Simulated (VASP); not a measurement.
Set up this calculation in VASP 6.6.1, as the native input.

* Task: single point
* Functional: PBE
* Potentials or basis: VASP PAW PBE potentials, release 64 (Ir)
* Cutoff: 520 eV
* k mesh: 14 × 14 × 14
* Occupations: fermi-dirac, width 0.05 eV
* Spin: no spin polarisation
* Dipole correction: no
* Further INCAR settings: ALGO = Normal; EDIFF = 1e-07; NBANDS = 10

The structure of Ir lies in POSCAR:

```
Ir
1.0
    2.6203697794      0.0000000000      0.0000000000
    0.0000000000      2.6203697794      0.0000000000
    0.0000000000      0.0000000000      2.6203697794
Ir
1
Direct
    0.0000000000      0.0000000000      0.0000000000
```

This cell differs from its parent crystal: volume scaled by 1.06.

One way to write it, as run:

INCAR

```
SYSTEM = Ir
PREC = Accurate
ENCUT = 520
EDIFF = 1E-7
ISMEAR = -1
SIGMA = 0.05
LREAL = .False.
LASPH = .True.
NELM = 60
ALGO = Normal
ISIF = 2
LWAVE = .False.
LCHARG = .True.
GGA = PE
LELF = .True.
LVHAR = .True.
NBANDS = 10
```

KPOINTS

```
Automatic mesh
0
Gamma
  14 14 14
  0 0 0
```

Potentials or basis: VASP PAW PBE potentials, release 64 (Ir).

The run is started by

```bash
$ cat potpaw_PBE.64/Ir/POTCAR > POTCAR
$ mpirun -np 1 vasp_std > vasp.out
```

Results of the run:

```yaml
Pressure: -12.2 GPa
```

It took 8.4 s on 1 thread of Intel(R) Xeon(R) 6975P-C (Granite Rapids), with other jobs on the host, peak memory 0.14 GiB.
